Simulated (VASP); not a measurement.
# MnO (Fm-3m) in VASP: notebook

The runs below take MnO through elastic constants, band structure, with PBEsol, PBEsol+U.

All numbers are computed with VASP 6.6.1; they aren't measurements. Logs are shortened: lines on timing, memory, paths and dates and some standing lists are left out, and cuts for length are marked.

## Step 1: The cell of the first run

Symmetry: Fm-3m, No. 225, cubic system. Conventional cell: a = 4.448 Å, b = 4.448 Å, c = 4.448 Å, α = 90.00°, β = 90.00°, γ = 90.00°. Mn (site symmetry m-3m) has 6 O at 2.22 Å within 2.9 Å. Within 2.9 Å of O (site symmetry m-3m) lie 6 Mn at 2.22 Å.

## Step 2: Elastic constants, PBEsol, collinear spin, ferromagnetic start

The input, INCAR:

```
ALGO     = Normal         # electronic algorithm
EDIFF    = 1E-8           # SCF threshold, eV
ENCUT    = 600            # plane-wave cutoff, eV
GGA      = PS             # functional
IBRION   = 6              # ionic algorithm
ISIF     = 3              # what is computed and relaxed
ISMEAR   = -1             # smearing method
ISPIN    = 2              # spin polarisation
LASPH    = T              # aspherical terms in the spheres
LCHARG   = F              # write CHGCAR
LMAXMIX  = 4              # l up to which the mixer works
LORBIT   = 11             # projections on sites
LREAL    = F              # projectors in reciprocal space
LWAVE    = F              # write WAVECAR
MAGMOM   = 4 0            # initial moments
NBANDS   = 20             # bands
NELM     = 150            # most SCF steps
NFREE    = 2            
NSW      = 1              # ionic steps
POTIM    = 0.015          # step
PREC     = Accurate       # precision mode
SIGMA    = 0.05           # smearing width, eV
```

The input, KPOINTS:

```
k-points
0
Gamma
  10 10 10
```

The input, POSCAR:

```
MnO
1.0
    0.0000000000      2.2239077028      2.2239077028
    2.2239077028      0.0000000000      2.2239077028
    2.2239077028      2.2239077028      0.0000000000
Mn O
1 1
Direct
    0.0000000000      0.0000000000      0.0000000000
    0.5000000000      0.5000000000      0.5000000000
```

Potentials or basis: VASP PAW PBE potentials, release 64 (Mn_pv, O).

The run is started by

```bash
$ cat potpaw_PBE.64/Mn_pv/POTCAR potpaw_PBE.64/O/POTCAR > POTCAR
$ mpirun -np 1 vasp_std > vasp.out
```

OUTCAR:

```text
EDIFF = 1E-8
   ENCUT = 600
   GGA = PS
   IBRION = 6
   ISIF = 3
   ISMEAR = -1
   ISPIN = 2
   LASPH = T
   LORBIT = 11
   LREAL = F
   NELM = 150
   NFREE = 2
   NSW = 1
   POTIM = 0.015
   PREC = Accurate

 ion  position               nearest neighbor table
   1  0.000  0.000  0.000-   2 2.22   2 2.22   2 2.22   2 2.22   2 2.22   2 2.22
   2  0.500  0.500  0.500-   1 2.22   1 2.22   1 2.22   1 2.22   1 2.22   1 2.22

  LATTYP: Found a face centered cubic cell.
 ALAT       =     4.4478154056

  Lattice vectors:

 A1 = (   0.0000000000,   2.2239077028,   2.2239077028)
 A2 = (   2.2239077028,   0.0000000000,   2.2239077028)
 A3 = (   2.2239077028,   2.2239077028,   0.0000000000)

Analysis of symmetry for initial positions (statically):
=====================================================================
 Subroutine PRICEL returns:
 Original cell was already a primitive cell.

 Routine SETGRP: Setting up the symmetry group for a
 face centered cubic supercell.

 Subroutine GETGRP returns: Found 48 space group operations
 (whereof 48 operations were pure point group operations)
 out of a pool of 48 trial point group operations.

The static configuration has the point symmetry O_h .

Analysis of symmetry for dynamics (positions and initial velocities):
=====================================================================
 Subroutine PRICEL returns:
 Original cell was already a primitive cell.

 Routine SETGRP: Setting up the symmetry group for a
 face centered cubic supercell.

 Subroutine GETGRP returns: Found 48 space group operations
 (whereof 48 operations were pure point group operations)
 out of a pool of 48 trial point group operations.

The dynamic configuration has the point symmetry O_h .

Analysis of structural, dynamic, and magnetic symmetry:
=====================================================================
 Subroutine PRICEL returns:
 Original cell was already a primitive cell.

 Routine SETGRP: Setting up the symmetry group for a
 face centered cubic supercell.

 Subroutine GETGRP returns: Found 48 space group operations
 (whereof 48 operations were pure point group operations)
 out of a pool of 48 trial point group operations.

The overall configuration has the point symmetry O_h .

 Subroutine INISYM returns: Found 48 space group operations
 (whereof 48 operations are pure point group operations),
 and found     1 'primitive' translations

----------------------------------------------------------------------------------------

                                     Primitive cell

  volume of cell :      21.9979

  direct lattice vectors                    reciprocal lattice vectors
     0.000000000  2.223907703  2.223907703    -0.224829474  0.224829474  0.224829474
     2.223907703  0.000000000  2.223907703     0.224829474 -0.224829474  0.224829474
     2.223907703  2.223907703  0.000000000     0.224829474  0.224829474 -0.224829474

  length of vectors
     3.145080435  3.145080435  3.145080435     0.389416073  0.389416073  0.389416073

  position of ions in fractional coordinates (direct lattice)
     0.000000000  0.000000000  0.000000000
     0.500000000  0.500000000  0.500000000

  ion indices of the primitive-cell ions
   primitive index   ion index
                 1           1
                 2           2

----------------------------------------------------------------------------------------
[... 120 lines left out ...]

------------------------ aborting loop because EDIFF is reached ----------------------------------------

  FORCE on cell =-STRESS in cart. coord.  units (eV):
  Direction    XX          YY          ZZ          XY          YZ          ZX
  --------------------------------------------------------------------------------------
  -------------------------------------------------------------------------------------
  Total       -0.9685124     -0.9685124     -0.9685124      0.0000000      0.0000000      0.0000000
  in kB      -70.5400032    -70.5400032    -70.5400032      0.0000000      0.0000000      0.0000000
  external PRESSURE =     -70.5400032 kB  Pullay stress =       0.0000000 kB
[... 89 lines left out ...]
  FREE ENERGIE OF THE ION-ELECTRON SYSTEM (eV)
  ---------------------------------------------------
  free  energy   TOTEN  =       -17.2319341676 eV

  energy  without entropy=      -17.2220066106  energy(sigma->0) =      -17.22697039

[... ionic steps 4 to 14 ...]

--------------------------------------- Ionic step       15  -------------------------------------------

 number of electron      18.9999998 magnetization       4.7669805

------------------------ aborting loop because EDIFF is reached ----------------------------------------
[... 67 lines left out ...]
--------------------------------------- Ionic step       17  -------------------------------------------

 number of electron      18.9999998 magnetization       4.7669866

 Free energy of the ion-electron system (eV)
  ---------------------------------------------------
  ext. energy  EPLUGINS =         0.00000000
  ---------------------------------------------------
  free energy    TOTEN  =       -17.21780018 eV

  energy without entropy =      -17.20909851  energy(sigma->0) =      -17.21344934

 E-fermi :   7.3806     XC(G=0): -12.0949

 val. band max:        7.3656416013   @ k =  -0.2000   0.2000   0.0000
 cond. band min:       7.3825633471   @ k =   0.0000  -0.3000   0.1000
 fundamental gap:      0.0169217458
 Fermi energy:         7.3805690515

 spin component 1

 k-point     1 :       0.0000    0.0000    0.0000
  band No.  band energies     occupation
      1     -42.8154      1.00000
      2     -42.8153      1.00000
      3     -42.8153      1.00000
      4     -12.8345      1.00000
      5       3.5998      1.00000
      6       3.6016      1.00000
[... 541 lines left out ...]
     19      31.9155      0.00000
     20      33.6619      0.00000

 [... further k-points ...]

 spin component 2

 k-point     1 :       0.0000    0.0000    0.0000
  band No.  band energies     occupation
      1     -38.2105      1.00000
      2     -38.2104      1.00000
      3     -38.2104      1.00000
      4     -12.3599      1.00000
      5       4.0334      1.00000
      6       4.0346      1.00000
[... 572 lines left out ...]
  FREE ENERGIE OF THE ION-ELECTRON SYSTEM (eV)
  ---------------------------------------------------
  free  energy   TOTEN  =       -17.2178001802 eV

  energy  without entropy=      -17.2090985088  energy(sigma->0) =      -17.21344934

 INTERNAL STRAIN TENSORS FROM STRAINED CELLS
 ============================================

 INTERNAL STRAIN TENSOR FOR ION    1 for displacements in x,y,z  (eV/Angst):
          X           Y           Z          XY          YZ          ZX
  --------------------------------------------------------------------------------
  x     0.00000     0.00000    -0.00000     0.00000    -0.00000     0.00000
  y     0.00000    -0.00000     0.00000    -0.00000    -0.00000     0.00000
  z     0.00000     0.00000    -0.00000     0.00000    -0.00000     0.00000

 INTERNAL STRAIN TENSORS FROM DISPLACED ATOMS
 ============================================

 INTERNAL STRAIN TENSOR FOR ION    1 for displacements in x,y,z  (eV/Angst):
          X           Y           Z          XY          YZ          ZX
  --------------------------------------------------------------------------------
  x     0.00000     0.00000     0.00000     0.00000     0.00000     0.00000
  y     0.00000     0.00000     0.00000     0.00000     0.00000     0.00000
  z     0.00000     0.00000     0.00000     0.00000     0.00000     0.00000

 INTERNAL STRAIN TENSOR FOR ION    2 for displacements in x,y,z  (eV/Angst):
          X           Y           Z          XY          YZ          ZX
  --------------------------------------------------------------------------------
  x     0.00000     0.00000     0.00000     0.00000     0.00000     0.00000
  y     0.00000     0.00000     0.00000     0.00000     0.00000     0.00000
  z     0.00000     0.00000     0.00000     0.00000     0.00000     0.00000

 Eigenvectors and eigenvalues of the dynamical matrix
 ----------------------------------------------------

   1 f  =    8.027189 THz    50.436316 2PiTHz  267.758202 cm-1    33.197771 meV
             X         Y         Z           dx          dy          dz
      0.000000  0.000000  0.000000    -0.474515    0.000000   -0.000000
      2.223908  2.223908  2.223908     0.880247    0.000000   -0.000000
[... 21 lines left out ...]
   6 f/i=    0.003693 THz     0.023201 2PiTHz    0.123169 cm-1     0.015271 meV
             X         Y         Z           dx          dy          dz
      0.000000  0.000000  0.000000    -0.101050    0.777492    0.400162
      2.223908  2.223908  2.223908    -0.054473    0.419123    0.215716

--------------------------------------------------------------------------------------------------------

 ELASTIC MODULI CONTR FROM IONIC RELAXATION (kBar)
 Direction    XX          YY          ZZ          XY          YZ          ZX
 --------------------------------------------------------------------------------
 XX           0.0000      0.0000      0.0000      0.0000      0.0000      0.0000
 YY           0.0000      0.0000      0.0000      0.0000      0.0000      0.0000
 ZZ           0.0000      0.0000      0.0000      0.0000      0.0000      0.0000
 XY           0.0000      0.0000      0.0000      0.0000      0.0000      0.0000
 YZ           0.0000      0.0000      0.0000      0.0000      0.0000      0.0000
 ZX           0.0000      0.0000      0.0000      0.0000      0.0000      0.0000
 --------------------------------------------------------------------------------

 TOTAL ELASTIC MODULI (kBar)
 Direction    XX          YY          ZZ          XY          YZ          ZX
 --------------------------------------------------------------------------------
 XX         674.7330   1083.7290   1083.7290      0.0000      0.0000      0.0000
 YY        1083.7290    674.7330   1083.7290      0.0000      0.0000     -0.0000
 ZZ        1083.7290   1083.7290    674.7330      0.0000     -0.0000      0.0000
 XY           0.0000      0.0000      0.0000    641.8162      0.0000     -0.0000
 YZ           0.0000      0.0000     -0.0000      0.0000    641.8162      0.0000
 ZX           0.0000     -0.0000      0.0000     -0.0000      0.0000    641.8162
 --------------------------------------------------------------------------------

 total charge

# of ion       s       p       d       tot
------------------------------------------
    1        0.206   6.180   4.972  11.357
    2        1.553   3.393   0.000   4.946
--------------------------------------------------
tot          1.758   9.573   4.972  16.303

 magnetization (x)

# of ion       s       p       d       tot
------------------------------------------
    1        0.033   0.026   4.260   4.319
    2        0.030   0.170   0.000   0.199
--------------------------------------------------
tot          0.063   0.196   4.260   4.519
```

Run time: 18 min. Hardware: 1 thread of Intel Xeon 6975P-C (Granite Rapids), shared host; peak memory 0.53 GiB.

Results:

| Item | Value |
| --- | --- |
| Net moment | 4.77 μB per cell |
| Site moments | Mn +4.32; O +0.20 μB |
| Valence electrons inside the program's atomic spheres | Mn 11.36; O 4.95 |
| Elastic constants C11, C12, C44 | 60, 101, 64 GPa |
| Voigt bulk modulus | 88 GPa |
| Highest phonon frequency at Γ, LO-TO splitting left out | 268 cm⁻¹ |

Phonon frequencies in cm⁻¹ (negative: imaginary):
```tsv
q point	frequencies
(0.000, 0.000, 0.000)	0 0 0 268 268 268
```

Elastic tensor in Voigt notation (GPa, in the Cartesian axes of the cell as first typed):
```
 60 101 101   0   0   0
101  60 101   0   0   0
101 101  60   0   0   0
  0   0   0  64   0   0
  0   0   0   0  64   0
  0   0   0   0   0  64
```

Clamped-ion elastic tensor (GPa):
```
 60 101 101   0   0   0
101  60 101   0   0   0
101 101  60   0   0   0
  0   0   0  64   0   0
  0   0   0   0  64   0
  0   0   0   0   0  64
```

Pressure term: the cell is under a tension of 7.1 GPa (a pressure of −7.1 GPa), the mean of the first three numbers on OUTCAR's first "in kB" line. VASP's IBRION = 6 tables leave the pressure out of the nine constants of the upper-left block (C11, C12, …, C33). This is a convention, and it matters only for a stressed cell: the moduli and the test of stability need the slopes of stress against strain, which include it. So 7.1 GPa was taken from those nine, and the others, such as C44, are unchanged. That makes C11 60 GPa in place of 67, and the Voigt bulk modulus 88 GPa in place of 95. The table in the OUTCAR excerpt is as VASP printed it.

Caveat: the cell is under stress, which shifts elastic constants; the elastic tensor has a negative eigenvalue, so either the cell is unstable as it stands or the mesh is too thin; the PAW data sets were made with another functional, which shifts forces and pressure a little; a cell with one magnetic atom can't hold antiferromagnetic order, which such compounds often take.

## Step 3: Band structure, PBEsol+U, collinear spin, ferromagnetic start

The input, INCAR:

```
  ALGO = Normal
  EDIFF = 1E-7
  EFERMI = MIDGAP
  ENCUT = 640
  GGA = PS
  GGA_COMPAT = False
  ISMEAR = 0
  ISPIN = 2
  LASPH = True
  LCHARG = False
  LDAU = True
  LDAUJ = 0 0
  LDAUL = 2 -1
  LDAUTYPE = 2
  LDAUU = 6 0
  LMAXMIX = 4
  LORBIT = 11
  LREAL = False
  LWAVE = False
  MAGMOM = 4 0
  NBANDS = 25
  NELM = 200
  PREC = Accurate
  SIGMA = 0.03
```

The input, KPOINTS:

```
Automatic mesh
0
Gamma
  11 11 11
  0 0 0
```

The input, KPOINTS_OPT:

```
path GXWKGLUWLK,UX
32
line-mode
reciprocal
 0.0000000000  0.0000000000  0.0000000000  G
 0.5000000000  0.0000000000  0.5000000000  X

 0.5000000000  0.0000000000  0.5000000000  X
 0.5000000000  0.2500000000  0.7500000000  W

 0.5000000000  0.2500000000  0.7500000000  W
 0.3750000000  0.3750000000  0.7500000000  K

 0.3750000000  0.3750000000  0.7500000000  K
 0.0000000000  0.0000000000  0.0000000000  G

 0.0000000000  0.0000000000  0.0000000000  G
 0.5000000000  0.5000000000  0.5000000000  L

 0.5000000000  0.5000000000  0.5000000000  L
 0.6250000000  0.2500000000  0.6250000000  U

 0.6250000000  0.2500000000  0.6250000000  U
 0.5000000000  0.2500000000  0.7500000000  W

 0.5000000000  0.2500000000  0.7500000000  W
 0.5000000000  0.5000000000  0.5000000000  L

 0.5000000000  0.5000000000  0.5000000000  L
 0.3750000000  0.3750000000  0.7500000000  K

 0.6250000000  0.2500000000  0.6250000000  U
 0.5000000000  0.0000000000  0.5000000000  X
```

POSCAR is that of step 2.

Potentials or basis: VASP PAW PBE potentials, release 64 (Mn_pv, O).

The run is started by

```bash
$ cat potpaw_PBE.64/Mn_pv/POTCAR potpaw_PBE.64/O/POTCAR > POTCAR
$ mpirun -np 1 vasp_std > vasp.out
```

It took 16 min on 1 thread of AMD EPYC, shared host; peak memory 0.24 GiB.

The run converged. Its results:

| Property | Result |
| --- | --- |
| Free energy | -15.8475 eV |
| Pressure | 1.9 GPa |
| Band gap on the k mesh | 0.54 eV (least direct gap 2.59 eV) |
| Band gap along the path | 0.50 eV (least direct gap 2.59 eV) |
| Net moment | 5.00 μB per cell |
| Site moments | Mn +4.67; O +0.11 μB |
| Valence electrons inside the program's atomic spheres | Mn 11.36; O 4.99 |

Caveat: the PAW data sets were made with another functional, which shifts forces and pressure a little; a cell with one magnetic atom can't hold antiferromagnetic order, which such compounds often take. The state reached can hang on the start; a lower one may exist.
